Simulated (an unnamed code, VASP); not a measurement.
## C3N4: VASP beside the unnamed code

```
C N
1.0
     3.36392    0.00000    0.00000
    -1.68196    2.91324    0.00000
     0.00000    0.00000    8.42553
C N
3 4
Direct
  0.50000 0.00000 0.00000
  0.00000 0.50000 0.00000
  0.50000 0.50000 0.00000
  0.00000 0.00000 0.42798
  0.00000 0.00000 0.57202
  0.33333 0.66667 0.50000
  0.66667 0.33333 0.50000
```

Change from the starting cell: species swapped into the Hf4Al3 type (P6/mmm, No. 191).

Alike in both runs: functional PBE; k mesh 12 × 12 × 6; occupations gaussian, width 0.1 eV; no spin polarisation.

The unnamed code relaxed the structure, and its values are those at the end. VASP's run is a single point on that final structure, the one shown.

```csv
,VASP,unnamed code
version,VASP 6.6.1,unnamed code
potentials or method,"VASP PAW PBE potentials, release 64 (C, N)","scalar-relativistic, plane waves, PAW"
plane-wave cutoff (eV),520,420
valence electrons in the cell,32,32
```

VASP gave:

| Quantity | Value |
| --- | --- |
| gap on the k mesh at the Fermi level (eV) | none |
| pressure (GPa) | 0.3 |
| rms of the force components (eV/Å) | 0.133 |

Problem. What did the unnamed code give for the same quantities?

Solution. gap on the k mesh at the Fermi level (eV): none; pressure (GPa): 0.0; rms of the force components (eV/Å): 0.000.

A gap of «none» marks a metal or a gap that the smearing closes. One of these differences is far larger than is usual between the two programs; its cause wasn't traced. With one functional, cell and mesh, what is left measures potentials, basis and numerics.

Noted on VASP's run: the standard files for N, O and F lose accuracy on very short bonds.

Run times:

|  | VASP | unnamed code |
| --- | --- | --- |
| wall time | not given | 84 s |
| run on | 1 core | 1 thread |
| processor | AMD EPYC 9R45 (Zen 5) | Arm Neoverse V2 |
| launch command | `mpirun -np 1 vasp_std > vasp.out` | `dft run input.yaml --threads 1 --pin off --max-ram 2048MiB --backend cpu --events-out ev --progress --plain --runs-dir out` |

Each time is that of a single run on a shared host, so it is rough. The unnamed code's time covers its whole relaxation, of 12 steps. The unnamed code was a development build.
